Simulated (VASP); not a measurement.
Input of a VASP 6.6.1 run:

INCAR

```
PREC     = Accurate       # precision mode
ENCUT    = 520            # plane-wave cutoff, eV
EDIFF    = 1E-6           # SCF threshold, eV
ISMEAR   = -1             # smearing method
SIGMA    = 0.05           # smearing width, eV
LREAL    = Auto         
LASPH    = T              # aspherical terms in the spheres
NELM     = 60             # most SCF steps
ALGO     = Normal         # electronic algorithm
ISIF     = 2              # what is computed and relaxed
LWAVE    = F              # write WAVECAR
LCHARG   = T              # write CHGCAR
GGA      = PS             # functional
LELF     = T              # ELF
LVHAR    = T            
NBANDS   = 160            # bands
NELECT   = 270.0
```

KPOINTS

```
Automatic mesh
0
Gamma
  2 2 2
```

Contents of POSCAR:

```
Li7Nb8O24
1.0
   -5.2028130000     -3.0038450000      4.6691290000
    5.2028130000     -3.0038450000      4.6691290000
    0.0000000000      6.0076910000      4.6691290000
Li Nb O
7 8 24
Direct
    0.2302294008      0.3029208467      0.2408913350
    0.7788832264      0.8598394322      0.7466044549
    0.6702180666      0.7428134107      0.2124322869
    0.2428185396      0.2968662249      0.7963674199
    0.1781917093      0.7070978991      0.2017868035
    0.1897858529      0.7661086998      0.6714325142
    0.7545796352      0.2644793760      0.2440031146
   -0.0381137260      0.0195089485     -0.0446404231
    0.4952352470      0.5090162535      0.4492101622
    0.4506328193      0.5257844728     -0.0628850251
   -0.0375209858     -0.0079408337      0.4348492192
    0.4574956352      0.0158883739      0.4332733139
   -0.0517170145      0.5096331628     -0.0003147412
   -0.0098481424      0.4687198938      0.4937470346
    0.4630293703      0.0145412159     -0.0794235227
    0.5361265606      0.4339126237      0.1917620852
    0.2285471522      0.4912511933      0.3952704393
    0.4157198176      0.2517316058      0.5049728125
    0.7199110516      0.4311057457      0.4907669272
    0.4127689084      0.5536734537      0.6944669853
    0.5025400298      0.7396617561      0.3843542592
    0.0338618580      0.9289353500      0.2075495526
    0.7173471602      0.0264708977      0.4117079514
    0.9402795471      0.7253765706      0.5644386173
    0.2122214071      0.9283916788      0.4830516275
    0.9423451803      0.0402178119      0.7162763417
   -0.0090270863      0.2328036310      0.3852878011
    0.0436712625      0.3951734210      0.7182662038
    0.7256367239      0.5686255071      0.8756713904
    0.9182130158      0.2533803570      0.0688092805
    0.2117522217      0.5074384207      0.0001726479
    0.8946347747      0.5775178612      0.2356176998
    0.0015900742      0.7535678985      0.9285393507
    0.5496190595      0.9280297384      0.7005733073
    0.2190891400      0.0596369359      0.8877869933
    0.4455274709      0.7609722120      0.0186324563
    0.7165140018      0.9669746661      0.0190986883
    0.4186213981      0.0685607674      0.2142120345
    0.4690753827      0.2527500986      0.8817284149
```

Potentials or basis: VASP PAW PBE potentials, release 64 (Li_sv, Nb_sv, O).

The run is started by

```console
$ cat potpaw_PBE.64/Li_sv/POTCAR potpaw_PBE.64/Nb_sv/POTCAR potpaw_PBE.64/O/POTCAR > POTCAR
$ mpirun -np 1 vasp_std > vasp.out
```

(1) What does it give for the largest force?

Results:

(1) 4.966 eV/Å.

Caveat: the cell carries a net charge on a neutralising background, which shifts energy and pressure; the atoms stand as in a frame of molecular dynamics; the PAW data sets were made with another functional, which shifts forces and pressure a little.

Run time: the PBEsol single point behind this (39 atoms in its input) took 15 min of wall time on one MPI rank of Intel Xeon Platinum 8488C (Sapphire Rapids). The host was shared, so the time is rough.
